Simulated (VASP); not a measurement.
Ta, 1 atom in the cell. Symmetry: P6/mmm, No. 191, hexagonal system. Conventional cell: a = 3.350 Å, b = 3.350 Å, c = 5.860 Å, α = 90.00°, β = 90.00°, γ = 120.00°. Within 4.4 Å of Ta (site symmetry 6/mmm) lie 6 Ta at 3.35 Å. This isn't the form of Ta at room conditions, which is bcc.

- Program: VASP 6.6.1
- Task: single point
- Functional: PBEsol
- Potentials or basis: VASP PAW PBE potentials, release 64 (Ta_pv)
- Cutoff: 500 eV
- k mesh: 10 × 10 × 5
- Occupations: methfessel-paxton, width 0.01 eV
- Spin: no spin polarisation
- Dipole correction: no
- Further INCAR settings: ALGO = Normal; EDIFF = 1e-06; NBANDS = 12

Potentials or basis: VASP PAW PBE potentials, release 64 (Ta_pv).

Run with:

```sh
$ cat potpaw_PBE.64/Ta_pv/POTCAR > POTCAR
$ mpirun -np 1 vasp_std > vasp.out
```

Hardware: 1 thread of Intel(R) Xeon(R) 6975P-C (Granite Rapids), with other jobs on the host.

Q: Estimate the wall time of this run.

A: Run time: 8.4 s on 1 thread of Intel(R) Xeon(R) 6975P-C (Granite Rapids), with other jobs on the host, peak memory 0.17 GiB. Counts: scf iterations 14, k points 42.
